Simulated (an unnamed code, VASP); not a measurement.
## InGaAs2: VASP beside the unnamed code

The input POSCAR:

```
InGaAs2
1.0
    4.2363478105      0.0000000000      0.0000000000
    0.0000000000      4.2363478105      0.0000000000
    0.0000000000      0.0000000000      5.8052712959
In Ga As
1 1 2
Direct
    0.0000000000      0.0000000000      0.5000000000
    0.5000000000      0.5000000000      0.0000000000
    0.5000000000      0.0000000000      0.7698110661
    0.0000000000      0.5000000000      0.2301889339
```

INCAR.step1

```
SYSTEM = InGaAs2
PREC = Accurate
ENCUT = 520
ISMEAR = 0
SIGMA = 0.01
LREAL = .False.
LASPH = .True.
NELM = 80
NBANDS = 26
GGA = PE
ALGO = Normal
EDIFF = 1E-4
LWAVE = .True.
LCHARG = .False.
```

The input INCAR.step2:

```
SYSTEM = InGaAs2
PREC = Accurate
ENCUT = 520
EDIFF = 1E-6
ISMEAR = 0
SIGMA = 0.01
LREAL = .False.
LASPH = .True.
NELM = 80
ALGO = Normal
ISIF = 2
LWAVE = .False.
LCHARG = .False.
METAGGA = R2SCAN
LMIXTAU = .True.
NBANDS = 26
ISTART = 1
```

KPOINTS

```
regular mesh
0
Gamma
  8 8 6
  0 0 0
```

Input for the unnamed code:

```yaml
crystal:
  lattice:
    - [4.2363478105, 0.0, 0.0]
    - [0.0, 4.2363478105, 0.0]
    - [0.0, 0.0, 5.8052712959]
  atoms:
    - { symbol: In, position: [0.0, 0.0, 0.5] }
    - { symbol: Ga, position: [0.5, 0.5, 0.0] }
    - { symbol: As, position: [0.5, 0.0, 0.7698110661] }
    - { symbol: As, position: [0.0, 0.5, 0.2301889339] }
basis:
  ecutwfc: 500
kpoints:
  mp_grid: { grid: [8, 8, 6] }
  band_path: { path: [VBM, CBM], npoints: 2 }
hamiltonian:
  xc: r2scan
scf:
  occupations: { method: gaussian, width: 0.01 }
output:
  forces: true
  stress: true
  eigenvalues: true
checkpoint:
  read: start.run
  write: ck
  compress: false
  write_wavefunctions: false
  write_every: 100000
```

Alike in both runs: task single point; functional r2SCAN; k mesh 8 × 8 × 6; occupations gaussian, width 0.01 eV; no spin polarisation.

|  | VASP | unnamed code |
| --- | --- | --- |
| version | VASP 6.6.1 | unnamed code |
| potentials or method | VASP PAW PBE potentials, release 64 (In_d, Ga_d, As), cutoff 520 eV | scalar-relativistic, plane waves, PAW |
| valence electrons in the cell | 36 | 56 |

|  | VASP | unnamed code | unnamed code less VASP |
| --- | --- | --- | --- |
| gap on the k mesh at the Fermi level (eV) | 0.19 | 0.21 | +0.010 |
| least direct gap on the mesh (eV) | 0.19 | 0.21 | +0.010 |
| pressure (GPa) | -1.2 | -1.2 | -0.02 |
| traceless stress, the component that is largest in VASP (GPa) | 1.23 | 1.21 | -0.022 |

VASP's potentials were made for PBE, not for r2SCAN. The functional is the same, so the differences come from potentials, cutoffs and numerics. VASP's potentials hold 36 valence electrons a cell and the unnamed code's 56, so a difference there can come from the potentials and not from the codes.

Time and hardware:

- unnamed code: 43 s of wall time on 1 thread of an Intel Xeon Platinum 8488C (Sapphire Rapids), started by `dft run input.yaml --threads 1 --pin off --max-ram 2560MiB --backend cpu --events-out ev --progress --plain --runs-dir out`.

Each run was timed once on a host shared with other jobs, which can slow it. A run may also have computed things that aren't shown. The unnamed code was a development build. These times show the scale of the cost.
